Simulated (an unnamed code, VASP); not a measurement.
## Two plane-wave programs on Al16Co16O

```
CELL_PARAMETERS angstrom
0.00000 5.70309 5.70309
5.70309 0.00000 5.70309
5.70309 5.70309 0.00000
ATOMIC_POSITIONS crystal
Al 0.99874 0.00099 0.00142
Al 0.24393 0.25993 0.24668
Al 0.98872 0.00337 0.50214
Al 0.24677 0.24874 0.75339
Al 0.99880 0.49670 0.00135
Al 0.24413 0.74796 0.24672
Al 0.00999 0.49387 0.49971
Al 0.24824 0.74860 0.75192
Al 0.50045 0.00341 0.99017
Al 0.75105 0.24867 0.24911
Al 0.49855 0.99658 0.50160
Al 0.75343 0.23867 0.75602
Al 0.49802 0.49407 0.01143
Al 0.74664 0.74849 0.25352
Al 0.49866 0.49817 0.50150
Al 0.75347 0.75039 0.75623
Co 0.11911 0.12838 0.12171
Co 0.37620 0.37169 0.37840
Co 0.12571 0.12220 0.62328
Co 0.37668 0.37406 0.87603
Co 0.12176 0.62613 0.12396
Co 0.34003 0.91126 0.33884
Co 0.12412 0.62661 0.62348
Co 0.37688 0.87102 0.87445
Co 0.62089 0.12095 0.12915
Co 0.87226 0.37564 0.37907
Co 0.62176 0.12613 0.62396
Co 0.87845 0.36905 0.88105
Co 0.62109 0.62682 0.12790
Co 0.87101 0.87082 0.37927
Co 0.66132 0.58998 0.66012
Co 0.87620 0.87170 0.87840
O 0.48948 0.73939 0.51068
```

Alike in both runs: functional PBE; k mesh 2 × 2 × 2; occupations methfessel-paxton of order 1, width 0.1 eV; no spin polarisation.

The unnamed code relaxed the structure, and its values are those at the end. VASP's run is a single point on that final structure, the one shown.

|  | VASP | unnamed code |
| --- | --- | --- |
| version | VASP 6.6.1 | unnamed code |
| potentials or method | VASP PAW PBE potentials, release 64 (Al, Co, O) | plane-wave PAW DFT |
| plane-wave cutoff (eV) | 520 | 420 |
| valence electrons in the cell | 198 | 326 |

|  | VASP | unnamed code | unnamed code less VASP |
| --- | --- | --- | --- |
| rms of the force components (eV/Å) | 0.007 | 0.003 | -0.0038 |

VASP's potentials hold 198 valence electrons a cell and the unnamed code's 326, so a difference there can come from the potentials and not from the codes.

The k mesh is coarse, so the values compare programs but aren't converged.

How long it took:

- unnamed code: 40 s of wall time on 1 NVIDIA H100 GPU, with 2 threads of an AMD EPYC 7R13 (Zen 3).

Each run was timed once on a host shared with other jobs, which can slow it. The unnamed code's time covers its whole relaxation, of 6 steps. The unnamed code was a development build. These times show the scale of the cost.
